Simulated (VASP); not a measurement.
A run of VASP 6.6.1 is set up as follows.

INCAR

```
SYSTEM = C30O
PREC = Accurate ; ENCUT = 520
EDIFF = 1E-6 ; ISMEAR = -1
SIGMA = 0.01 ; LREAL = Auto
LASPH = .TRUE. ; NELM = 200
ALGO = Normal ; ISIF = 2
LWAVE = .FALSE. ; LCHARG = .FALSE.
ISPIN = 2 ; MAGMOM = 0 -0.01 0 0 0.01 0.01 0 0.33 0.01 0 0 0.01 -0.01 0.02 0 0.01 0.04 0.28 0.04 0.02 0.29 0.28 0.04 0.02 0.04 0.03 0.01 0 0.03 0.04 0.12
LORBIT = 11 ; NUPDOWN = 3.0
GGA = PE ; NBANDS = 88
NELECT = 127.0 ; GGA_COMPAT = .FALSE.
```

The input KPOINTS:

```
Automatic mesh
0
G
  1 1 1
  0 0 0
```

Contents of POSCAR:

```
C30O
1.0
   -3.5716218665      3.5716218665      3.5716218665
    3.5716218665     -3.5716218665      3.5716218665
    3.5716218665      3.5716218665     -3.5716218665
C O
30 1
Direct
    0.0038294161      0.0016939728      0.0033400475
   -0.0002542836      0.2503819762      0.7485029799
    0.0011439978      0.4982875522      0.4949857223
   -0.0012923443      0.7471120252      0.2499585609
    0.2511197307     -0.0001124763      0.7480470415
    0.2467146888      0.2515059106      0.4969237965
    0.2504366948      0.7471061302     -0.0017819534
    0.4979704180      0.0390921086      0.4974905920
    0.4974095889      0.2515056663      0.2462195709
    0.4954736024      0.4982893093      0.0006697279
    0.5102921437      0.7474503913      0.7571010781
    0.7485357219     -0.0001103289      0.2506465304
    0.7489943987      0.2503807346     -0.0007293271
    0.7533312486      0.5018733058      0.7528435428
    0.7575778502      0.7474518583      0.5098016594
    0.0024494786      0.0006540195      0.7520502767
   -0.0021442133      0.2492936820      0.4964256229
   -0.0181451394      0.4977697155      0.2459846776
   -0.0002540672      0.7483893406     -0.0007359446
    0.2485980603      0.0019460054      0.4988700990
    0.2483637844      0.2315230061      0.2478687515
    0.2464575940      0.4977586344     -0.0186354508
    0.2530185611      0.7499385535      0.7438346801
    0.4993504113      0.0019488040      0.2481131774
    0.4969120338      0.2492936324     -0.0026290162
    0.5020876233      0.4984692595      0.7525105208
    0.7525383303      0.0006494359      0.0019674351
    0.7489617635      0.2514161094      0.7484783518
    0.7529885399      0.4984670207      0.5016000021
    0.7443147957      0.7499433312      0.2525430020
    0.5243148063      0.7281842395      0.5238376207
```

Potentials or basis: VASP PAW PBE potentials, release 64 (C, O).

Launch:

```bash
$ cat potpaw_PBE.64/C/POTCAR potpaw_PBE.64/O/POTCAR > POTCAR
$ mpirun -np 1 vasp_gam > vasp.out
```

Q: What does it give for the largest force?

A: 0.427 eV/Å.

Forces on the atoms (eV/Å):
```
C    0.189 -0.106  0.189
C    0.206  0.235  0.116
C   -0.129  0.013  0.303
C   -0.129  0.271  0.083
C    0.039 -0.104  0.009
C    0.086 -0.132  0.217
C    0.083  0.272 -0.126
C    0.239 -0.190  0.235
C    0.219 -0.129  0.084
C    0.304  0.012 -0.130
C    0.319  0.046 -0.281
C    0.006 -0.108  0.042
C    0.118  0.229  0.206
C   -0.054  0.191 -0.055
C   -0.278  0.047  0.317
C    0.267 -0.004  0.058
C   -0.207 -0.036 -0.102
C   -0.011 -0.314 -0.245
C   -0.157  0.028 -0.157
C   -0.221  0.063 -0.245
C   -0.013  0.098 -0.015
C   -0.246 -0.313 -0.009
C   -0.252  0.157  0.156
C   -0.249  0.066 -0.219
C   -0.104 -0.035 -0.205
C   -0.021 -0.183 -0.023
C    0.059 -0.004  0.267
C   -0.070  0.219 -0.069
C   -0.023 -0.186 -0.020
C    0.155  0.151 -0.253
O   -0.125 -0.253 -0.126
```

Caveat: the k points lie up to 1.24 Å⁻¹ apart, too coarse for converged energies, forces and pressures; the cell carries a net charge on a neutralising background, which shifts energy and pressure; the moment is held away from its start; the total moment is fixed, so each spin has its own Fermi level and the state may be an excited one.

Cost: the PBE single point behind this (31 atoms in its input) needed 2.2 min of wall time on one MPI rank of Intel Xeon 8481C. The host was shared, so the time is rough.
